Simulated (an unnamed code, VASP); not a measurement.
# O in VASP and in the unnamed code

```xyz
4
Lattice="0.4569 -1.6624 3.6471 0.0000 -3.3248 0.0000 5.7028 0.0000 0.0000" Properties=species:S:1:pos:R:3 pbc="T T T"
O     5.4754   -3.3248    0.5674
O     2.6240   -1.6624    0.5674
O     3.5357   -3.3248    3.0797
O     0.6843   -1.6624    3.0797
```

Alike in both runs: task single point; functional PBE; k mesh 8 × 8 × 5; occupations fermi-dirac, width 0.05 eV; collinear spin.

|  | VASP | unnamed code |
| --- | --- | --- |
| version | VASP 6.6.1 | unnamed code |
| potentials or method | VASP PAW PBE potentials, release 64 (O) | PAW with the unnamed code's default frozen-core files, scalar-relativistic |
| plane-wave cutoff (eV) | 520 | 420 |
| valence electrons in the cell | 24 | 24 |

|  | VASP | unnamed code | unnamed code less VASP |
| --- | --- | --- | --- |
| pressure (GPa) | 2.4 | 0.6 | -1.77 |
| traceless stress, the component that is largest in VASP (GPa) | 2.12 | -1.14 | -3.262 |
| rms of the force components (eV/Å) | 0.428 | 0.212 | -0.2160 |
| net moment per atom (μB) | 0.00 | 0.00 | 0.000 |
| size of the moment on the site where the two differ most (μB) | 0.81 | 0.56 | -0.249 |

Site moments also hang on the region over which each program counts them. Atom by atom the forces differ by 0.635 eV/Å (rms over components).

Noted on VASP's run: the standard files for N, O and F lose accuracy on very short bonds.

Time and hardware:

- unnamed code: 5.6 s of wall time on 2 threads of an Arm Neoverse V2, started by `dft run input.yaml --threads 2 --pin off --max-ram 6144MiB --backend cpu --events-out ev --progress --plain --runs-dir out`.

Each run was timed once on a shared host, so it is rough. A time includes anything else that the run computed. The unnamed code was a development build.
